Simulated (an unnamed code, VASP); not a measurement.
**YbB2 in VASP and in the unnamed code**

```
CELL_PARAMETERS angstrom
3.22871 0.00000 0.00000
-1.61435 2.79614 0.00000
0.00000 0.00000 3.84680
ATOMIC_POSITIONS crystal
Yb 0.00000 0.00000 0.00000
B 0.33333 0.66667 0.50000
B 0.66667 0.33333 0.50000
```

Alike in both runs: functional PBE; k mesh 21 × 21 × 16; occupations gaussian, width 0.03 eV; no spin polarisation.

The unnamed code relaxed the structure, and its values are those at the end. VASP's run is a single point on that final structure, the one shown.

|  | VASP | unnamed code |
| --- | --- | --- |
| version | VASP 6.6.1 | unnamed code |
| potentials or method | VASP PAW PBE potentials, release 64 (Yb, B) | scalar-relativistic, plane waves, PAW |
| plane-wave cutoff (eV) | 520 | 420 |
| valence electrons in the cell | 30 | 30 |

The unnamed code gave:

* gap on the k mesh at the Fermi level (eV): none
* pressure (GPa): 0.0

Problem. Estimate VASP's values.

Solution. gap on the k mesh at the Fermi level (eV): none; pressure (GPa): 0.3.

A gap of «none» marks a metal or a gap that the smearing closes.

Spin-orbit coupling is off throughout.

Cost of the runs:

|  | VASP | unnamed code |
| --- | --- | --- |
| wall time | not given | 280 s |
| run on | 1 core | 1 thread |
| processor | Intel Xeon Platinum 8488C (Sapphire Rapids) | Arm Neoverse N1 |
| launch command | `mpirun -np 1 vasp_std > vasp.out` | `dft run input.yaml --threads 1 --pin off --max-ram 3072MiB --backend cpu --events-out ev --progress --plain --runs-dir out` |

Each time is that of a single run on a host shared with other jobs, which can slow it. The unnamed code's time covers its whole relaxation, of 8 steps. The unnamed code was a development build.
